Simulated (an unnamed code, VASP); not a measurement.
# Two plane-wave programs on P5C

```
P C
1.0
     5.72628    0.00000    0.00000
    -2.86314    4.95910    0.00000
     0.00000    0.00000    5.30459
P C
5 1
Direct
  0.00000 0.67142 0.00000
  0.67142 0.00000 0.00000
  0.32858 0.32858 0.00000
  0.66667 0.33333 0.50000
  0.33333 0.66667 0.50000
  0.00000 0.00000 0.50000
```

Change from the starting cell: species swapped into the LiMg5 type (P-62m, No. 189).

Alike in both runs: task single point; functional PBE; k mesh 6 × 6 × 4; occupations gaussian, width 0.1 eV; collinear spin.

|  | VASP | unnamed code |
| --- | --- | --- |
| version | VASP 6.6.1 | unnamed code |
| potentials or method | VASP PAW PBE potentials, release 64 (P, C) | scalar-relativistic, plane waves, PAW |
| plane-wave cutoff (eV) | 520 | 420 |
| valence electrons in the cell | 29 | 29 |

|  | VASP | unnamed code | unnamed code less VASP |
| --- | --- | --- | --- |
| gap on the k mesh at the Fermi level (eV) | none | none | - |
| pressure (GPa) | -17.8 | -17.7 | +0.02 |
| traceless stress, the component that is largest in VASP (GPa) | 1.64 | 1.64 | +0.001 |
| rms of the force components (eV/Å) | 0.054 | 0.054 | 0.0000 |
| net moment per atom (μB) | 0.00 | 0.00 | 0.000 |

Atom by atom the forces differ by 0.000 eV/Å (rms over components). A gap of «none» marks a metal or a gap that the smearing closes. The unnamed code's warnings: seeded moment not kept.

Cost of the runs:

- unnamed code: 42 s of wall time on 1 thread of an Arm Neoverse V1, started by `dft run input.yaml --threads 1 --pin off --max-ram 2560MiB --backend cpu --events-out ev --progress --plain --runs-dir out`.

Each time is that of a single run on a host shared with other jobs, which can slow it. A time includes anything else that the run computed. The unnamed code was a development build.
